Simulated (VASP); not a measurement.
A run of VASP 6.6.1:

Contents of POSCAR:

```
LiF
1.0
    0.0000000000      1.9869352403      1.9869352403
    1.9869352403      0.0000000000      1.9869352403
    1.9869352403      1.9869352403      0.0000000000
Li F
1 1
Direct
    0.0000000000      0.0000000000      0.0000000000
    0.5000000000      0.5000000000      0.5000000000
```

Contents of INCAR.step1:

```
SYSTEM = LiF
PREC = Accurate ; ENCUT = 830
ISMEAR = 0 ; SIGMA = 0.02
LREAL = .False. ; LASPH = .True.
NELM = 120 ; NBANDS = 12
GGA = PE ; ALGO = Normal
EDIFF = 1E-5 ; LWAVE = .True.
LCHARG = .False. ; GGA_COMPAT = .False.
```

The input INCAR.step2:

```
SYSTEM = LiF
PREC = Accurate ; ENCUT = 830
EDIFF = 1E-6 ; ISMEAR = 0
SIGMA = 0.02 ; LREAL = .False.
LASPH = .True. ; NELM = 120
ALGO = Normal ; ISIF = 2
LWAVE = .False. ; LCHARG = .False.
METAGGA = R2SCAN ; LMIXTAU = .True.
LUSE_VDW = .True. ; IVDW_NL = 2
BPARAM = 11.95 ; CPARAM = 0.0093
NBANDS = 12 ; ISTART = 1
GGA_COMPAT = .False.
```

The input KPOINTS:

```
Automatic mesh
0
Gamma
  10 10 10
  0 0 0
```

Potentials or basis: VASP PAW PBE potentials, release 64 (Li_sv, F).

Launch:

```console
$ cat potpaw_PBE.64/Li_sv/POTCAR potpaw_PBE.64/F/POTCAR > POTCAR
$ cp INCAR.step1 INCAR
$ mpirun -np 1 vasp_std > vasp.out
$ cp INCAR.step2 INCAR
$ mpirun -np 1 vasp_std > vasp.out
```

Hardware: 1 thread of Intel Xeon 8481C, on a shared host.

Task: Estimate the wall time of this run.

Result: Run time: 2.8 min on 1 thread of Intel Xeon 8481C, on a shared host, peak memory 0.26 GiB. Counts: k points 47.
